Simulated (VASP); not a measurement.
Here is a VASP 6.6.1 calculation.

Contents of INCAR:

```
SYSTEM = CuSi16Ni16
  PREC = Accurate
  ENCUT = 520
  EDIFF = 1E-7
  ISMEAR = 1
  SIGMA = 0.1
  LREAL = Auto
  LASPH = .True.
  NELM = 60
  ALGO = Normal
  ISIF = 2
  LWAVE = .False.
  LCHARG = .False.
  GGA = PE
  NBANDS = 140
```

KPOINTS

```
regular mesh
0
Gamma
  2 2 2
  0 0 0
```

File POSCAR:

```
CuSi16Ni16
1.0
   -5.1384089300      3.3970617500      5.5985038700
    5.1384089300     -3.3970617500      5.5985038700
    5.1384089300      3.3970617500     -5.5985038700
Si Ni Cu
16 16 1
Direct
    0.1662810300      0.1992361600      0.7850068900
    0.1868584500      0.6927617200      0.2579135300
    0.6732503000      0.2087138000      0.2875370300
    0.6608958000      0.7036676700      0.7948482400
    0.3293862600      0.2890197900      0.2052281900
    0.3427028500      0.7848345500      0.7598108600
    0.8358040800      0.2890297800      0.7116551800
    0.7770327100      0.7848351400      0.1942059000
    0.3474554900      0.1463557400      0.5509451700
    0.3307371700      0.6185986900      0.0399363200
    0.8317606800      0.1187487000      0.0390100100
    0.8267714800      0.6080296400      0.5332791000
    0.1612850500      0.3774555900      0.4500979500
    0.1649130700      0.8779756700      0.9678871900
    0.6794033400      0.3774828800      0.9681952100
    0.6621648000      0.8780276300      0.4651520200
    0.4745020600      0.1014038500      0.8846174900
    0.4741269100      0.5903872900      0.3873900300
    0.9688283200      0.1014044400      0.3789134500
    0.9550267900      0.5903871800      0.8682721700
    0.0350840600      0.3999490500      0.1169114300
    0.0148127200      0.8912571100      0.6285341300
    0.5377163000      0.4022247100      0.6165188300
    0.5243422600      0.9099572400      0.1376354600
    0.0344831900      0.4104422400      0.6327745000
    0.0235092000      0.9102585300      0.1202439900
    0.5297100000      0.4104315900      0.1279973400
    0.5419881400      0.9102208000      0.6387762300
    0.4687000900      0.0918620100      0.3752061600
    0.4572776700      0.5607313100      0.8554881100
    0.9665157500      0.0862667100      0.8717538800
    0.9624688200      0.5804244000      0.3699710900
    0.1614496300      0.8814294900      0.4719058500
```

Potentials or basis: VASP PAW PBE potentials, release 64 (Si, Ni, Cu).

Run with:

```console
$ cat potpaw_PBE.64/Si/POTCAR potpaw_PBE.64/Ni/POTCAR potpaw_PBE.64/Cu/POTCAR > POTCAR
$ mpirun -np 1 vasp_std > vasp.out
```

(1) Estimate the band gap on the k mesh.

(2) Estimate the pressure.

(3) What does it give for the largest force?

## Answers

(1) zero (an odd number of electrons rules out a gap without spin polarisation).

(2) 6.4 GPa.

(3) 0.582 eV/Å.

Caveat: the k points lie up to 0.54 Å⁻¹ apart, too coarse for converged energies and pressures of a metal; an odd number of electrons without spin polarisation forces a metal; a magnetic or distorted state may lie lower.

Cost: the PBE single point behind this (33 atoms in its input) took 19 min of wall time on one MPI rank of Intel Xeon 6975P-C (Granite Rapids). The host was shared with other jobs.
